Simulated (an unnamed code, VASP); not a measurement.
## TlMo4F in VASP and in the unnamed code

Contents of INCAR:

```
PREC = Accurate
ENCUT = 600
EDIFF = 1E-6
ISMEAR = 0
SIGMA = 0.1
LREAL = False
LASPH = True
NELM = 150
ALGO = Normal
ISIF = 3
LWAVE = False
LCHARG = False
ISPIN = 2
MAGMOM = 0 1 1 1 1 0
LORBIT = 11
LMAXMIX = 4
GGA = PE
IBRION = 2
NSW = 90
EDIFFG = -0.04
```

Contents of KPOINTS:

```
regular mesh
0
Gamma
  4 4 4
```

POSCAR

```
TlMo4F
1.0
    4.0474629400      0.0000000000      0.0000000000
    0.0000000000      4.0474629400      0.0000000000
    0.0000000000      0.0000000000      5.7239309800
Tl Mo F
1 4 1
Direct
    0.5000000000      0.5000000000      0.5000000000
    0.5000000000      0.0000000000      0.7265759700
    0.0000000000      0.5000000000      0.2734240300
    0.5000000000      0.0000000000      0.2734240300
    0.0000000000      0.5000000000      0.7265759700
    0.0000000000      0.0000000000      0.0000000000
```

Input for the unnamed code:

```yaml
crystal:
  lattice:
    - [4.04746294, 0.0, 0.0]
    - [0.0, 4.04746294, 0.0]
    - [0.0, 0.0, 5.72393098]
  atoms:
    - { symbol: Tl, position: [0.5, 0.5, 0.5] }
    - { symbol: Mo, position: [0.5, 0.0, 0.72657597], spin: 1.0 }
    - { symbol: Mo, position: [0.0, 0.5, 0.27342403], spin: 1.0 }
    - { symbol: Mo, position: [0.5, 0.0, 0.27342403], spin: 1.0 }
    - { symbol: Mo, position: [0.0, 0.5, 0.72657597], spin: 1.0 }
    - { symbol: F, position: [0.0, 0.0, 0.0] }
basis:
  ecutwfc: 420
kpoints:
  mp_grid: { grid: [4, 4, 4] }
hamiltonian:
  xc: pbe
scf:
  occupations: { method: gaussian, width: 0.1 }
  lower_state_search: "off"
output:
  forces: true
  stress: true
  eigenvalues: true
  populations: true
magnetization:
  spin_polarized: true
relax:
  adjacent_minimum: "off"
  f_tol: 0.04
  max_steps: 70
  cell: { stress_tol: 0.4 }
```

Change from the starting cell: species swapped into the NbVH4 type (P4/mmm, No. 123).

Alike in both runs: task relaxation of cell and atoms; functional PBE; k mesh 4 × 4 × 4; occupations gaussian, width 0.1 eV; collinear spin.

|  | VASP | unnamed code |
| --- | --- | --- |
| version | VASP 6.6.1 | unnamed code |
| potentials or method | VASP PAW PBE potentials, release 64 (Tl_d, Mo_sv, F) | scalar-relativistic, plane waves, PAW |
| plane-wave cutoff (eV) | 600 | 420 |
| valence electrons in the cell | 76 | 76 |

|  | VASP | unnamed code | unnamed code less VASP |
| --- | --- | --- | --- |
| gap on the k mesh at the Fermi level, each at its own relaxed structure (eV) | none | none | - |
| net moment per atom (μB) | 0.00 | 0.00 | 0.000 |
| relaxed volume (Å³/atom) | 19.34 | 18.53 | -0.802 |
| relaxed length of the cell vector where the two differ most in proportion (Å) | 5.761 | 8.677 | +2.9153 |

A gap of «none» marks a metal or a gap that the smearing closes. One of these differences is far larger than is usual between the two programs; its cause wasn't traced. The unnamed code's warnings: seeded moment not kept.

The k mesh is coarse, so the values compare programs but aren't converged. Neither program's run includes spin-orbit coupling. Noted on VASP's run: the volume moved by over 15 %.

Cost of the runs:

|  | VASP | unnamed code |
| --- | --- | --- |
| wall time | not given | 9.4 min |
| run on | 1 core | 1 thread |
| processor | virtual AMD Turin | Arm Neoverse N1 |
| launch command | `mpirun -np 1 vasp_std > vasp.out` | `dft run input.yaml --threads 1 --pin off --max-ram 2560MiB --backend cpu --events-out ev --progress --plain --runs-dir out` |

Each time is that of a single run on a host shared with other jobs, which can slow it. The unnamed code's time covers its whole relaxation, of 22 steps. The unnamed code was a development build. These times show the scale of the cost.
